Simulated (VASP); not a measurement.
Write the native input for VASP 6.6.1 that does the following.

| Item | Value |
| --- | --- |
| Task | single point |
| Functional | r2SCAN |
| Potentials or basis | VASP PAW PBE potentials, release 64 (Hg, Te) |
| Cutoff | 550 eV |
| k mesh | 6 × 6 × 6 |
| Occupations | fermi-dirac, width 0.02 eV |
| Spin | no spin polarisation |
| Dipole correction | no |
| Further INCAR settings | ALGO = Normal; EDIFF = 1e-06; NBANDS = 16 |

Crystal: HgTe.

```
Hg Te
1.0
     0.00000    3.11807    3.41641
     3.11807    0.00000    3.41641
     3.11807    3.11807    0.00000
Hg Te
1 1
Cartesian
  0.0000 0.0000 0.0000
  1.5590 1.5590 1.7082
```

These files were run (other wordings do the same):

POSCAR

```
HgTe
1.0
    0.0000000000      3.1180650000      3.4164098204
    3.1180650000      0.0000000000      3.4164098204
    3.1180650000      3.1180650000      0.0000000000
Hg Te
1 1
Direct
    0.0000000000      0.0000000000      0.0000000000
    0.2500000000      0.2500000000      0.2500000000
```

INCAR.step1

```
PREC = Accurate
ENCUT = 550
ISMEAR = -1
SIGMA = 0.02
LREAL = False
LASPH = True
NELM = 120
NBANDS = 16
GGA = PE
ALGO = Normal
EDIFF = 1E-5
LWAVE = True
LCHARG = False
GGA_COMPAT = False
```

INCAR.step2

```
PREC = Accurate
ENCUT = 550
EDIFF = 1E-6
ISMEAR = -1
SIGMA = 0.02
LREAL = False
LASPH = True
NELM = 120
ALGO = Normal
ISIF = 2
LWAVE = False
LCHARG = True
METAGGA = R2SCAN
LMIXTAU = True
LELF = True
LVHAR = True
NBANDS = 16
ISTART = 1
GGA_COMPAT = False
```

KPOINTS

```
regular mesh
0
Gamma
  6 6 6
```

Potentials or basis: VASP PAW PBE potentials, release 64 (Hg, Te).

Run with:

```sh
$ cat potpaw_PBE.64/Hg/POTCAR potpaw_PBE.64/Te/POTCAR > POTCAR
$ cp INCAR.step1 INCAR
$ mpirun -np 1 vasp_std > vasp.out
$ cp INCAR.step2 INCAR
$ mpirun -np 1 vasp_std > vasp.out
```

Results of the run:

- Pressure: 3.2 GPa
- Band gap on the k mesh: zero (filled and empty bands touch)

Caveat: the cell stands under pressure; semilocal functionals underestimate gaps, and a narrow one can read as zero; the PAW data sets were made with another functional, which shifts forces and pressure a little; spin-orbit coupling is left out, which moves the levels of the heavy elements.

It took 3.9 min on 1 thread of Intel(R) Xeon(R) Processor (Emerald Rapids), with other jobs on the host, peak memory 0.22 GiB.
